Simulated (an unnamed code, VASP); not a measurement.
## One calculation of Be2C, two programs

```
CELL_PARAMETERS angstrom
0.00000 2.15047 2.15047
2.15047 0.00000 2.15047
2.15047 2.15047 0.00000
ATOMIC_POSITIONS crystal
C 0.00000 0.00000 0.00000
Be 0.75000 0.75000 0.75000
Be 0.25000 0.25000 0.25000
```

Alike in both runs: task single point; functional LDA; k mesh 11 × 11 × 11; occupations fermi-dirac, width 0.05 eV; no spin polarisation.

|  | VASP | unnamed code |
| --- | --- | --- |
| version | VASP 6.6.1 | unnamed code |
| potentials or method | VASP PAW LDA potentials, release 64 (C, Be) | unnamed-code PAW |
| plane-wave cutoff (eV) | 600 | 420 |
| valence electrons in the cell | 8 | 8 |

VASP gave:

| Quantity | Value |
| --- | --- |
| gap on the k mesh at the Fermi level (eV) | 1.28 |
| least direct gap on the mesh (eV) | 4.06 |
| pressure (GPa) | -4.3 |

Q: What did the unnamed code give for the same quantities?

A: gap on the k mesh at the Fermi level (eV): 1.29; least direct gap on the mesh (eV): 4.07; pressure (GPa): -4.8.

LDA's correlation is that of Perdew and Zunger in VASP and of Perdew and Wang (1992) in the unnamed code.

Noted on the unnamed code's run: odd divisions of the mesh miss points on the zone boundary, where band edges often lie, so the gap on the mesh can be too wide.

Cost of the runs:

- unnamed code: 0.51 s of wall time on 2 threads of an AMD EPYC 7B13 (Zen 3), started by `dft run input.yaml --threads 2 --pin off --max-ram 5632MiB --backend cpu --events-out ev --progress --plain --runs-dir out`.

Each time is that of a single run on a shared host, so it is rough. A run may also have computed things that aren't shown. The unnamed code was a development build. These times show the scale of the cost.
